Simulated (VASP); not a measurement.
# ZnRe (P4/mmm) in VASP: relaxation of volume and atoms at fixed shape with LDA

Aim: the relaxation of volume and atoms at fixed shape of ZnRe with LDA.

Everything below comes from runs of VASP 6.6.1. Logs are shortened: lines on timing, memory, paths and dates and some standing lists are left out, and cuts for length are marked.

## (1) The cell of the first run

Symmetry: P4/mmm, No. 123, tetragonal system. Conventional cell: a = 2.768 Å, b = 2.768 Å, c = 3.915 Å, α = 90.00°, β = 90.00°, γ = 90.00°. Zn (site symmetry 4/mmm) has 4 Zn at 2.77 Å and 8 Re at 2.77 Å within 3.6 Å. Within 3.6 Å of Re (site symmetry 4/mmm) lie 8 Zn at 2.77 Å and 4 Re at 2.77 Å.

## (2) Relaxation of volume and atoms at fixed shape, LDA

File INCAR:

```
SYSTEM = ZnRe
ALGO = Normal
EDIFF = 1E-7
EDIFFG = -0.01
ENCUT = 600
GGA = CA
GGA_COMPAT = .FALSE.
IBRION = 2
ISIF = 8
ISMEAR = 0
LASPH = .TRUE.
LCHARG = .FALSE.
LREAL = .FALSE.
LWAVE = .FALSE.
NELM = 120
NELMIN = 4
NSW = 60
PREC = Accurate
SIGMA = 0.05
```

File KPOINTS:

```
k-points
0
G
  5 5 5
  0 0 0
```

File POSCAR:

```
ZnRe
1.0
    3.9150000000      0.0000000000      0.0000000000
    0.0000000000      3.9150000000      0.0000000000
    0.0000000000      0.0000000000      3.9150000000
Zn Re
2 2
Direct
    0.0000000000      0.0000000000      0.0000000000
    0.0000000000      0.5000000000      0.5000000000
    0.5000000000      0.0000000000      0.5000000000
    0.5000000000      0.5000000000      0.0000000000
```

Potentials or basis: VASP PAW LDA potentials, release 64 (Zn, Re).

On the command line:

```sh
> cat potpaw_LDA.64/Zn/POTCAR potpaw_LDA.64/Re/POTCAR > POTCAR
> mpirun -np 1 vasp_std > vasp.out
```

OUTCAR:

```text
SYSTEM = ZnRe
   EDIFF = 1E-7
   EDIFFG = -0.01
   ENCUT = 600
   GGA = CA
   IBRION = 2
   ISIF = 8
   ISMEAR = 0
   LASPH = .TRUE.
   LREAL = .FALSE.
   NELM = 120
   NELMIN = 4
   NSW = 60
   PREC = Accurate

 ion  position               nearest neighbor table
   1  0.000  0.000  0.000-   2 2.77   3 2.77   4 2.77   2 2.77   3 2.77   2 2.77   4 2.77   2 2.77
                             3 2.77   4 2.77   3 2.77   4 2.77
   2  0.000  0.500  0.500-   1 2.77   3 2.77   4 2.77   1 2.77   4 2.77   1 2.77   3 2.77   1 2.77
                             3 2.77   4 2.77   4 2.77   3 2.77
   3  0.500  0.000  0.500-   1 2.77   2 2.77   4 2.77   1 2.77   4 2.77   2 2.77   4 2.77   4 2.77
                             1 2.77   2 2.77   1 2.77   2 2.77
   4  0.500  0.500  0.000-   1 2.77   2 2.77   3 2.77   2 2.77   3 2.77   1 2.77   3 2.77   3 2.77
                             1 2.77   2 2.77   2 2.77   1 2.77

  LATTYP: Found a simple cubic cell.
 ALAT       =     3.9150000000

  Lattice vectors:

 A1 = (   3.9150000000,   0.0000000000,   0.0000000000)
 A2 = (   0.0000000000,   3.9150000000,   0.0000000000)
 A3 = (   0.0000000000,   0.0000000000,   3.9150000000)

Analysis of symmetry for initial positions (statically):
=====================================================================
 Subroutine PRICEL returns following result:

  LATTYP: Found a simple tetragonal cell.
 ALAT       =     2.7683230483
 C/A-ratio  =     1.4142135624

  Lattice vectors:

 A1 = (   0.0000000000,   1.9575000000,  -1.9575000000)
 A2 = (   0.0000000000,   1.9575000000,   1.9575000000)
 A3 = (   3.9150000000,   0.0000000000,   0.0000000000)

   2 primitive cells build up your supercell.

 Routine SETGRP: Setting up the symmetry group for a
 simple cubic supercell.

 Subroutine GETGRP returns: Found 16 space group operations
 (whereof 16 operations were pure point group operations)
 out of a pool of 48 trial point group operations.

The static configuration has the point symmetry D_4h.

Analysis of symmetry for dynamics (positions and initial velocities):
=====================================================================
 Subroutine PRICEL returns following result:

  LATTYP: Found a simple tetragonal cell.
 ALAT       =     2.7683230483
 C/A-ratio  =     1.4142135624

  Lattice vectors:

 A1 = (   0.0000000000,   1.9575000000,  -1.9575000000)
 A2 = (   0.0000000000,   1.9575000000,   1.9575000000)
 A3 = (   3.9150000000,   0.0000000000,   0.0000000000)

   2 primitive cells build up your supercell.

 Routine SETGRP: Setting up the symmetry group for a
 simple cubic supercell.

 Subroutine GETGRP returns: Found 16 space group operations
 (whereof 16 operations were pure point group operations)
 out of a pool of 48 trial point group operations.

The dynamic configuration has the point symmetry D_4h.

 Subroutine INISYM returns: Found 16 space group operations
 (whereof 16 operations are pure point group operations),
 and found     2 'primitive' translations

----------------------------------------------------------------------------------------

                                     Primitive cell

  volume of cell :      30.0030

  direct lattice vectors                    reciprocal lattice vectors
     0.000000000  1.957500000 -1.957500000     0.000000000  0.255427842 -0.255427842
     0.000000000  1.957500000  1.957500000     0.000000000  0.255427842  0.255427842
     3.915000000  0.000000000  0.000000000     0.255427842  0.000000000  0.000000000

  length of vectors
     2.768323048  2.768323048  3.915000000     0.361229518  0.361229518  0.255427842

  position of ions in fractional coordinates (direct lattice)
     0.000000000  0.000000000  0.000000000
     0.500000000  0.500000000  0.500000000

  ion indices of the primitive-cell ions
   primitive index   ion index
                 1           1
                 2           3

----------------------------------------------------------------------------------------

 KPOINTS: k-points

Automatic generation of k-mesh.
 Grid dimensions read from file:
 generate k-points for:    5    5    5

 Generating k-lattice:

  Cartesian coordinates                     Fractional coordinates (reciprocal lattice)
     0.051085568  0.000000000  0.000000000     0.200000000  0.000000000  0.000000000
     0.000000000  0.051085568  0.000000000     0.000000000  0.200000000  0.000000000
     0.000000000  0.000000000  0.051085568     0.000000000  0.000000000  0.200000000

  Length of vectors
     0.051085568  0.051085568  0.051085568

  Shift w.r.t. Gamma in fractional coordinates (k-lattice)
     0.000000000  0.000000000  0.000000000

 Subroutine IBZKPT returns following result:
 ===========================================

 Found     18 irreducible k-points:

 Following reciprocal coordinates:
            Coordinates               Weight
  0.000000  0.000000  0.000000      1.000000
  0.200000  0.000000  0.000000      2.000000
  0.000000  0.200000  0.000000      4.000000
  0.400000  0.000000  0.000000      2.000000
  0.000000  0.400000  0.000000      4.000000
  0.200000  0.200000  0.000000      8.000000
[... 10 lines left out ...]
  0.200000  0.400000  0.400000      8.000000
  0.400000  0.400000  0.400000      8.000000
   k-points           NKPTS =     18   k-points in BZ     NKDIM =     18   number of bands    NBANDS=     23
   number of dos      NEDOS =    301   number of ions     NIONS =      4
   total plane-waves  NPLWV =  32768
   dimension x,y,z NGX =    32 NGY =   32 NGZ =   32
   dimension x,y,z NGXF=    64 NGYF=   64 NGZF=   64
   ions per type =               2   2
   NGX,Y,Z   is equivalent  to a cutoff of  13.59, 13.59, 13.59 a.u.
   NGXF,Y,Z  is equivalent  to a cutoff of  27.18, 27.18, 27.18 a.u.
 SYSTEM =  ZnRe
   PREC   = accura    normal or accurate (medium, high low for compatibility)
   ISTART =      0    job   : 0-new  1-cont  2-samecut
   ICHARG =      2    charge: 1-file 2-atom 10-const
   ISPIN  =      1    spin polarized calculation?
   LNONCOLLINEAR =      F non collinear calculations
   LSORBIT =      F    spin-orbit coupling
   LASPH  =      T    aspherical Exc in radial PAW
   ENCUT  =  600.0 eV  44.10 Ry    6.64 a.u.   7.82  7.82  7.82*2*pi/ulx,y,z
   NELM   =    120;   NELMIN=  4; NELMDL= -5     # of ELM steps
   EDIFF  = 0.1E-06   stopping-criterion for ELM
   LREAL  =      F    real-space projection
   EDIFFG = -.1E-01   stopping-criterion for IOM
   NSW    =     60    number of steps for IOM
   IBRION =      2    ionic relax: 0-MD 1-quasi-New 2-CG
   NFREE  =      1    steps in history (QN), initial steepest desc. (CG)
   ISIF   =      8    stress and relaxation
   ISYM   =      2    0-nonsym 1-usesym 2-fastsym
   POTIM  = 0.5000    time-step for ionic-motion
   TEBEG  =    0.0;   TEEND  =   0.0 temperature during run
   PSTRESS=    0.0 pullay stress
   NELECT =      38.0000    total number of electrons
   NUPDOWN=      -1.0000    fix difference up-down
   EMIN   =  10.00;   EMAX   =-10.00  energy-range for DOS
   EFERMI =   0.00;   METHOD = LEGACY
   ISMEAR =     0;   SIGMA  =   0.05  broadening in eV -4-tet -1-fermi 0-gaus
   EFERMI_NEDOS =   21; number of points for ismear=-14 and -15
   IALGO  =     38    algorithm
   IMIX   =      4    mixing-type and parameters
     AMIX     =   0.40;   BMIX     =  1.00
     AMIX_MAG =   1.60;   BMIX_MAG =  1.00
  volume/ion in A,a.u.               =      15.00       101.24
  Fermi-wavevector in a.u.,A,eV,Ry     =   1.405846  2.656663 26.890576  1.976402
  Thomas-Fermi vector in A             =   2.528266
   LORBIT       =      0    0 simple, 1 ext, 2 COOP (PROOUT), +10 PAW based schemes
   GGA     = CA    functional components
   LHFCALC =     F    Hartree Fock is set to
   AEXX    =    0.0000 exact exchange contribution
   IVDW    =     0    specifies the selected vdW correction
   LEPSILON=     F    determine dielectric tensor
   LRPA    =     F    only Hartree local field effects (RPA)
 conjugate gradient relaxation of ions
 non-spin polarized calculation
 Gauss-broadening in eV      SIGMA  =   0.05
  energy-cutoff  :      600.00
  volume of cell :       60.01
 maximum number of plane-waves:      2007
 NGX is ok and might be reduce to    32

--------------------------------------- Ionic step        1  -------------------------------------------

 number of electron      37.9999986 magnetization

 Free energy of the ion-electron system (eV)
  ---------------------------------------------------
  ext. energy  EPLUGINS =         0.00000000
  ---------------------------------------------------
  free energy    TOTEN  =       -28.95819008 eV

  energy without entropy =      -28.94805380  energy(sigma->0) =      -28.95312194

------------------------ aborting loop because EDIFF is reached ----------------------------------------

  FORCE on cell =-STRESS in cart. coord.  units (eV):
  Direction    XX          YY          ZZ          XY          YZ          ZX
  --------------------------------------------------------------------------------------
  -------------------------------------------------------------------------------------
  Total       -4.0764933     -8.3678576     -8.3678576      0.0000000      0.0000000     -0.0000000
  in kB     -108.8433799   -223.4238673   -223.4238673      0.0000000      0.0000000     -0.0000000
  external PRESSURE =    -185.2303715 kB  Pullay stress =       0.0000000 kB
[... 213 lines left out ...]
  energy  without entropy=      -29.2790586005  energy(sigma->0) =      -29.28371507

--------------------------------------- Ionic step        7  -------------------------------------------

 number of electron      37.9999998 magnetization

 Free energy of the ion-electron system (eV)
  ---------------------------------------------------
  ext. energy  EPLUGINS =         0.00000000
  ---------------------------------------------------
  free energy    TOTEN  =       -29.28844065 eV

  energy without entropy =      -29.27912378  energy(sigma->0) =      -29.28378221

 E-fermi :   6.2981     XC(G=0): -13.4139

 val. band max:        6.2923689269   @ k =   0.4000   0.4000   0.2000
 cond. band min:       6.3267702765   @ k =   0.4000   0.2000   0.2000
 fundamental gap:      0.0344013496
 Fermi energy:         6.2980600876

 k-point     1 :       0.0000    0.0000    0.0000
  band No.  band energies     occupation
      1      -4.6892      2.00000
      2      -2.2833      2.00000
      3      -2.1784      2.00000
      4      -2.0717      2.00000
      5      -2.0629      2.00000
      6      -2.0322      2.00000
[... 488 lines left out ...]
  FREE ENERGIE OF THE ION-ELECTRON SYSTEM (eV)
  ---------------------------------------------------
  free  energy   TOTEN  =       -29.2884406520 eV

  energy  without entropy=      -29.2791237760  energy(sigma->0) =      -29.28378221

 reached required accuracy - stopping structural energy minimisation
```

Run time: 1.8 min. Hardware: 1 thread of Intel Xeon 8481C, shared host; peak memory 0.18 GiB.

What came out:

* Free energy: -29.2884 eV
* Relaxed volume: 13.70 Å³/atom
* Relaxed cell: a = 3.798 Å, b = 3.798 Å, c = 3.798 Å, α = 90.00°, β = 90.00°, γ = 90.00°
* Space group after relaxing (to 0.1 Å): P4/mmm (No. 123)
* Energy gained by relaxing: 82.6 meV/atom
* Ionic steps: 7
* Pressure after relaxing: 0.0 GPa
* Band gap on the k mesh: zero (bands 19 and 20 overlap by 1.29 eV)

Stress tensor (GPa, compression positive):
```
 6.61  0.00  0.00
 0.00 -3.28  0.00
 0.00  0.00 -3.28
```

Step by step:
| step | energy change (eV) | largest force (eV/Å) | pressure (GPa) | volume (Å³) |
| --- | --- | --- | --- | --- |
| 1 | 0.0000 | 0.0000 | -18.52 | 60.01 |
| 2 | 1.1415 | 0.0000 | 64.10 | 46.17 |
| 3 | -0.3291 | 0.0000 | -1.14 | 55.07 |
| 4 | -0.3301 | 0.0000 | -0.44 | 54.87 |
| 5 | -0.3302 | 0.0000 | 0.17 | 54.75 |
| 6 | -0.3302 | 0.0000 | -0.33 | 54.85 |
| 7 | -0.3303 | 0.0000 | 0.01 | 54.78 |

Final structure:
```yaml
crystal:
  lattice:
    - [3.79788, 0.00000, 0.00000]
    - [0.00000, 3.79788, 0.00000]
    - [0.00000, 0.00000, 3.79788]
  atoms:
    - { symbol: Zn, position: [0.00000, 0.00000, 0.00000] }
    - { symbol: Zn, position: [0.00000, 0.50000, 0.50000] }
    - { symbol: Re, position: [0.50000, 0.00000, 0.50000] }
    - { symbol: Re, position: [0.50000, 0.50000, 0.00000] }
```

Caveat: spin-orbit coupling is left out, which moves the levels of the heavy elements.

The gap in the log of VASP goes by the Fermi energy; the results here count the filled bands.